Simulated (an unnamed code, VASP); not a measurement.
## One calculation of Mg3CdSe4, two programs

```xyz
8
Lattice="-2.7678 2.7678 5.5453 2.7678 -2.7678 5.5453 2.7678 2.7678 -5.5453" Properties=species:S:1:pos:R:3 pbc="T T T"
Mg    0.0000    2.7678    2.7726
Mg    0.0000    0.0000    0.0000
Mg    2.7678    0.0000    2.7726
Se    0.0000    2.7678    0.0000
Se    0.0000    0.0000    8.3859
Se    2.7678    0.0000    0.0000
Se    0.0000    0.0000    2.7047
Cd    0.0000    0.0000    5.5453
```

Alike in both runs: task single point; functional PBE; k mesh 6 × 6 × 6; occupations fermi-dirac, width 0.02 eV; no spin polarisation.

```csv
,VASP,unnamed code
version,VASP 6.6.1,unnamed code
potentials or method,"VASP PAW PBE potentials, release 64 (Mg, Se, Cd)","plane waves, PAW"
plane-wave cutoff (eV),520,420
valence electrons in the cell,42,114
```

|  | VASP | unnamed code | unnamed code less VASP |
| --- | --- | --- | --- |
| pressure (GPa) | 1.3 | 1.3 | -0.03 |
| rms of the force components (eV/Å) | 0.012 | 0.006 | -0.0066 |

VASP's potentials hold 42 valence electrons a cell and the unnamed code's 114, so a difference there can come from the potentials and not from the codes.

Run times:

- unnamed code: 12 s of wall time on 2 threads of an AMD EPYC 7R13 (Zen 3), started by `dft run input.yaml --threads 2 --pin off --max-ram 28569MiB --backend cpu --events-out ev --progress --plain --runs-dir out`.

Each time is that of a single run on a shared host, so it is rough. A time includes anything else that the run computed. The unnamed code was a development build.
